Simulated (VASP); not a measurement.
## HfH3: single point with PBE

HfH3:

```
Hf H
1.0
     3.91984    0.00000    0.00000
    -1.95992    3.39468    0.00000
     0.00000    0.00000    3.59901
Hf H
1 3
Direct
  0.00000 0.00000 0.50000
  0.43291 0.56709 0.00000
  0.43291 0.86582 0.00000
  0.13418 0.56709 0.00000
```

The cell was built from a structure type or drawn by symmetry, and may not be a known phase.

```json
{
  "Program": "VASP 6.6.1",
  "Task": "single point",
  "Functional": "PBE",
  "Potentials or basis": "VASP PAW PBE potentials, release 64 (Hf_pv, H)",
  "Cutoff": "520 eV",
  "k mesh": "6 × 6 × 6",
  "Occupations": "gaussian, width 0.1 eV",
  "Spin": "no spin polarisation",
  "Dipole correction": "no",
  "Further INCAR settings": "ALGO = Normal; EDIFF = 1e-06; NBANDS = 14"
}
```

The pressure is -18.3 GPa. The largest force is 1.165 eV/Å and the band gap on the k mesh is zero (an odd number of electrons rules out a gap without spin polarisation).

Forces in eV/Å, atoms in the order of the input:
```
Hf   0.000  0.000  0.000
H    1.009 -0.582  0.000
H    0.000  1.165  0.000
H   -1.009 -0.582  0.000
```

Stress tensor (GPa, compression positive):
```
-14.52   0.00   0.00
  0.00 -14.52   0.00
  0.00   0.00 -25.90
```

Levels at points of the mesh, in eV from the Fermi level:
| k point | band 3 | band 4 | band 5 | band 6 | band 7 | band 8 | band 9 | band 10 |
| --- | --- | --- | --- | --- | --- | --- | --- | --- |
| (0.00, 0.00, 0.00) | -31.75 | -10.20 | -0.93 | -0.51 | -0.51 | 0.54 | 2.73 | 2.73 |
| (0.50, 0.00, 0.00) | -31.75 | -9.02 | -3.82 | -0.61 | 0.92 | 1.31 | 2.45 | 2.74 |
| (0.00, 0.00, 0.50) | -31.86 | -9.17 | -3.35 | 0.76 | 0.76 | 0.95 | 0.95 | 3.12 |
| (0.50, 0.00, 0.50) | -31.85 | -8.77 | -1.98 | -1.15 | -0.74 | 1.27 | 2.83 | 3.04 |

Run time: 30 s on 1 thread of Intel Xeon 8259CL, with other jobs on the host, peak memory 0.17 GiB.

Caveat: the cell stands under tension; spin-orbit coupling is left out, which moves the levels of the heavy elements; forces of over 1 eV/Å act on the atoms, so gaps and moduli don't describe the material at rest.
